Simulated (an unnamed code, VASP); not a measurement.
# MgGeSb2 in VASP and in the unnamed code

Contents of INCAR:

```
SYSTEM = MgGeSb2
PREC = Accurate ; ENCUT = 600
EDIFF = 1E-6 ; ISMEAR = -1
SIGMA = 0.02 ; LREAL = .FALSE.
LASPH = .TRUE. ; NELM = 120
ALGO = Normal ; ISIF = 2
LWAVE = .FALSE. ; LCHARG = .FALSE.
GGA = PE ; NBANDS = 21
GGA_COMPAT = .FALSE.
```

The input KPOINTS:

```
regular mesh
0
G
  6 6 6
  0 0 0
```

File POSCAR:

```
MgGeSb2
1.0
    2.2368272229      1.2914327993      7.3713003819
   -2.2368272229      1.2914327993      7.3713003819
    0.0000000000     -2.5828655985      7.3713003819
Mg Ge Sb
1 1 2
Direct
    1.0058516101      0.0058516101      0.0058516101
    0.4932466678      0.4932466678      0.4932466678
    0.3763498917      0.3763498917      0.3763498917
    0.8745518305      0.8745518305      0.8745518305
```

Input for the unnamed code:

```yaml
crystal:
  lattice:
    - [2.2368272229, 1.2914327993, 7.3713003819]
    - [-2.2368272229, 1.2914327993, 7.3713003819]
    - [0.0, -2.5828655985, 7.3713003819]
  atoms:
    - { symbol: Mg, position: [1.0058516101, 0.0058516101, 0.0058516101] }
    - { symbol: Ge, position: [0.4932466678, 0.4932466678, 0.4932466678] }
    - { symbol: Sb, position: [0.3763498917, 0.3763498917, 0.3763498917] }
    - { symbol: Sb, position: [0.8745518305, 0.8745518305, 0.8745518305] }
kpoints:
  mp_grid: { grid: [6, 6, 6] }
  band_path:
    path:
      - [0.0, 0.0, 0.0]
      - [-0.5, -0.5, -0.5]
      - [-0.5, -0.1871294237, -0.8128705763]
      - [-0.1871294237, 0.1871294237, -0.5]
      - [0.0, 0.0, -0.5]
      - [0.0, 0.3435647118, -0.3435647118]
      - [-0.3435647118, 0.0, -0.6564352882]
      - [-0.5, 0.0, -0.5]
    npoints: 1
hamiltonian:
  xc: pbe
scf:
  occupations: { method: fermi_dirac, width: 0.02 }
  n_extra_bands: 5
output:
  forces: true
  stress: true
  eigenvalues: true
```

Alike in both runs: task single point; functional PBE; k mesh 6 × 6 × 6; occupations fermi-dirac, width 0.02 eV; no spin polarisation.

```csv
,VASP,unnamed code
version,VASP 6.6.1,unnamed code
potentials or method,"VASP PAW PBE potentials, release 64 (Mg, Ge_d, Sb)","plane waves, PAW"
plane-wave cutoff (eV),600,420
valence electrons in the cell,26,54
```

|  | VASP | unnamed code | unnamed code less VASP |
| --- | --- | --- | --- |
| pressure (GPa) | 1.3 | 1.3 | -0.07 |
| traceless stress, the component that is largest in VASP (GPa) | 0.23 | 0.22 | -0.012 |
| rms of the force components (eV/Å) | 0.086 | 0.077 | -0.0095 |

Atom by atom the forces differ by 0.010 eV/Å (rms over components). The functional is the same, so the differences come from potentials, cutoffs and numerics. VASP's potentials hold 26 valence electrons a cell and the unnamed code's 54, so a difference there can come from the potentials and not from the codes.

Spin-orbit coupling is off throughout.

How long it took:

|  | VASP | unnamed code |
| --- | --- | --- |
| wall time | not given | 8.7 s |
| run on | 1 core | 2 threads |
| processor | Intel Xeon 8259CL | Arm Neoverse V1 |
| launch command | `mpirun -np 1 vasp_std > vasp.out` | `dft run input.yaml --threads 2 --pin off --max-ram 2764MiB --backend cpu --events-out ev --progress --plain --runs-dir out` |

Each time is that of a single run on a host shared with other jobs, which can slow it. A run may also have computed things that aren't shown. The unnamed code was a development build.
